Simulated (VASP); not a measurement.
Runs of VASP 6.6.1 on CdTe. The structure is that of space group F-43m (No. 216), or close to it. The cells are those of the table. 

```csv
task,cell,gap on the mesh (eV),pressure (GPa)
single point,"a = 4.396, b = 4.396, c = 4.441 Å, angles 59.7, 59.7, 60.7°, 2 atoms",1.08,9.7
relaxation of the atoms,"atoms relaxed from a = 4.441 Å, angles 60.0°, 2 atoms",1.07,8.2
single point,"a = 4.508, b = 4.508, c = 4.441 Å, angles 60.5, 60.5, 59.0°, 2 atoms",(b),(a)
single point,"a = 4.528 Å, angles 60.0°, 2 atoms",0.88,4.6
single point,"a = 4.441 Å, angles 60.0°, 2 atoms",1.07,8.2
```

Alike in all rows: level PBE; potentials or basis VASP PAW PBE potentials, release 64 (Cd, Te); no spin polarisation; k mesh 12 × 12 × 12; cutoff (eV) 520; smearing fermi-dirac 0.02 eV.

**Question.** Estimate the missing entries.

**Answer.** (a) 6.2; (b) 0.93.

Caveats: spin-orbit coupling is left out, which moves the levels of the heavy elements; the cell stands under pressure (at least some runs); the relaxation stopped at its first step, so nothing moved (at least some runs).

A k mesh can miss the band edges, and the runs leave out spin-orbit coupling on Cd, Te.

Wall time of the runs with 2 atoms in the input: PBE relaxation, 39 s; PBE single point (4 runs), 72 s to 2.4 min each. They ran on one MPI rank of Intel Xeon Platinum 8375C (Ice Lake). Launch command: `mpirun -np 1 vasp_std > vasp.out`. The times give a sense of scale, and aren't a controlled comparison. The hosts were shared with other jobs.
